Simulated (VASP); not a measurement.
Runs of VASP 6.6.1 on Ta. The structure is that of space group Im-3m (No. 229), or close to it. The cells are those of the table. 

```tsv
task	level	spin	cell	cutoff (eV)	gap on the mesh (eV)	pressure (GPa)	moment (μB)	relaxed volume (Å³/atom)
single point	PBE	off	a = 2.890 Å, angles 109.9°, 1 atom	520	none	0.2	-	-
single point	PBE	non-collinear, zero start, SOC	a = 2.876 Å, angles 109.5°, 1 atom	520	-	-0.1	0.00	-
electric field gradients	PBE	off	a = 2.800 Å, angles 110.6, 110.6, 107.3°, 1 atom	520	none	18.7	-	-
relaxation of cell and atoms	r2SCAN+D3(BJ)	off	relaxed from a = 2.824 Å, angles 109.5°, 1 atom	600	none	0.0	-	17.89
relaxation of cell and atoms	PBE	off	relaxed from a = 2.824 Å, angles 109.5°, 1 atom	600	none	0.0	-	(a)
electric field gradients	PBE	non-collinear, zero start, SOC	a = 2.876 Å, angles 109.5°, 1 atom	520	-	-0.1	0.00	-
single point	PBE	off	a = 2.876 Å, angles 109.5°, 1 atom	520	none	0.1	-	-
electric field gradients	PBE	off	a = 2.890 Å, angles 109.9°, 1 atom	520	none	0.2	-	-
```

Alike in all rows: potentials or basis VASP PAW PBE potentials, release 64 (Ta_pv); k mesh 16 × 16 × 16; smearing fermi-dirac 0.08 eV.

Task: Estimate the missing entries.

Result: (a) 18.33.

Caveats: spin-orbit coupling is left out, which moves the levels of the heavy elements (at least some runs); the cell stands under pressure (at least some runs); the PAW data sets were made with another functional, which shifts forces and pressure a little (at least some runs).

A k mesh can miss the band edges, and rows without SOC leave out spin-orbit coupling on Ta.

A gap of «none» marks levels without a gap at the run's occupations.

Run times: 8 timed runs behind this took 25 s to 5.5 min of wall time each (median 72 s), on one MPI rank of Intel Xeon 8259CL or Intel Xeon Platinum 8488C (Sapphire Rapids). Of these: PBE single point (2 runs), 25 to 88 s each; PBE single point with spin-orbit coupling, 66 s; PBE cell relaxation, 70 s; r2SCAN+D3(BJ) cell relaxation, 5.5 min. Launch command of the longest: `mpirun -np 1 vasp_std > vasp.out`. This isn't a like-for-like benchmark. The hosts were shared with other jobs.
